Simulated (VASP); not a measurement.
A run of VASP 6.6.1 is set up as follows.

File INCAR:

```
ALGO = Normal ; EDIFF = 1E-6
ENCUT = 520 ; GGA = CA
GGA_COMPAT = F ; ISIF = 2
ISMEAR = -1 ; LASPH = T
LCHARG = F ; LREAL = Auto
LWAVE = F ; NBANDS = 69
NELM = 120 ; PREC = Accurate
SIGMA = 0.05
```

The input KPOINTS:

```
k-points
0
Gamma
  1 1 1
```

POSCAR

```
NaH20BrO10
1.0
    7.6471670000      0.0000000000      0.0000000000
    0.0000000000      7.6471670000      0.0000000000
    0.0000000000      0.0000000000      7.6471670000
O H Na Br
10 20 1 1
Direct
    0.4363445966      0.7258374245      0.0882549054
    0.4505197807      0.2003617810      0.3092648559
    0.1023516290      0.6117821149      0.1965041433
    1.0014035263      0.5742780300      0.6202558412
    0.1706775856      0.1851796881      0.5571082729
    0.6736350860      0.2020486802      0.5848963414
    1.0019396726      0.2334066982     -0.0383933030
    0.3065318176      0.5431815468      0.5185972792
    0.5023821240      0.4101518902      0.7865265660
    0.4119957103      1.0469759585      1.0206655615
    0.5530544841      0.6809711361      0.0337379843
    0.3428066891      0.6491946625      0.0726151266
    0.4338338629      0.3207070017      0.2546433209
    0.4186910002      0.1114007318      0.2240699072
    0.0056360741      0.6820826588      0.1459102436
    0.0684436472      0.5082928096      0.2634570423
    0.9914652053      0.5502429854      0.7479240351
    0.9742039111      0.7042869601      0.6364186894
    0.2930366239      0.1663622620      0.5249525739
    0.1694222187      0.3101148438      0.5300394251
    0.7645707227      0.2676808287      0.5274633077
    0.5892378184      0.1696837535      0.4906392132
    1.0292046715      0.1540047445      0.0603229928
    0.8913235450      0.1917180572     -0.0769173735
    0.3138024840      0.5858770967      0.3881960470
    0.1624523173      0.5524137239      0.5242725836
    0.4385676421      0.4863500431      0.6774404168
    0.5588736325      0.3115794385      0.7024954470
    0.5313732523      1.1048928316      1.0128718256
    0.4240001559      0.9179608605      1.0279885348
    0.2736961283      0.2589847979      0.8395919692
    0.8156223082      0.8556763570      0.9575441467
```

Potentials or basis: VASP PAW LDA potentials, release 64 (O, H, Na_pv, Br).

Launch:

```console
$ cat potpaw_LDA.64/O/POTCAR potpaw_LDA.64/H/POTCAR potpaw_LDA.64/Na_pv/POTCAR potpaw_LDA.64/Br/POTCAR > POTCAR
$ mpirun -np 1 vasp_gam > vasp.out
```

(1) Estimate the largest force.

(2) What does it give for the pressure?

Results:

(1) 3.886 eV/Å.

(2) -1.7 GPa.

Caveat: the k points lie up to 0.82 Å⁻¹ apart.

The LDA single point behind this (32 atoms in its input) took 1.9 min on one MPI rank of Intel Xeon 8481C. The host was shared with other jobs, which can slow a run.
